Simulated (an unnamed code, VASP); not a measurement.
## One calculation of KBr, two programs

INCAR

```
ALGO = Normal ; EDIFF = 1E-6
ENCUT = 520 ; GGA = PE
ISIF = 2 ; ISMEAR = -1
LASPH = True ; LCHARG = False
LREAL = False ; LWAVE = False
NBANDS = 15 ; NELM = 80
PREC = Accurate ; SIGMA = 0.02
```

Contents of KPOINTS:

```
k-points
0
Gamma
  6 6 6
```

The input POSCAR:

```
KBr
1.0
    0.0878544637      3.3283502496      3.3283502496
    3.3283502496      0.0878544637      3.3283502496
    3.3283502496      3.3283502496      0.0878544637
K Br
1 1
Direct
    0.0000000000      0.0000000000      0.0000000000
    0.5000000000      0.5000000000      0.5000000000
```

Input for the unnamed code:

```yaml
crystal:
  lattice:
    - [0.0878544637, 3.3283502496, 3.3283502496]
    - [3.3283502496, 0.0878544637, 3.3283502496]
    - [3.3283502496, 3.3283502496, 0.0878544637]
  atoms:
    - { symbol: K, position: [0.0, 0.0, 0.0] }
    - { symbol: Br, position: [0.5, 0.5, 0.5] }
kpoints:
  mp_grid: { grid: [6, 6, 6] }
  band_path:
    path:
      - [0.0, 0.0, 0.0]
      - [0.5, 0.0, 0.5]
      - [0.625, 0.25, 0.625]
      - [0.375, 0.375, 0.75]
      - [0.5, 0.5, 0.5]
      - [0.5, 0.25, 0.75]
    npoints: 1
hamiltonian:
  xc: pbe
scf:
  occupations: { method: fermi_dirac, width: 0.02 }
  n_extra_bands: 4
output:
  forces: true
  stress: true
  eigenvalues: true
```

Change from the starting cell: epitaxial_111 strain -1.9%.

Alike in both runs: task single point; functional PBE; k mesh 6 × 6 × 6; occupations fermi-dirac, width 0.02 eV; no spin polarisation.

|  | VASP | unnamed code |
| --- | --- | --- |
| version | VASP 6.6.1 | unnamed code |
| potentials or method | VASP PAW PBE potentials, release 64 (K_sv, Br) | plane waves, PAW |
| plane-wave cutoff (eV) | 520 | 420 |
| valence electrons in the cell | 16 | 16 |

The unnamed code gave:

| Item | Value |
| --- | --- |
| gap on the k mesh at the Fermi level (eV) | 4.44 |
| pressure (GPa) | 1.0 |
| traceless stress, the component that is largest in VASP (GPa) | -0.14 |

Question: Estimate VASP's values.

Answer: gap on the k mesh at the Fermi level (eV): 4.43; pressure (GPa): 1.0; traceless stress, the component that is largest in VASP (GPa): -0.14.

With one functional, cell and mesh, what is left measures potentials, basis and numerics.
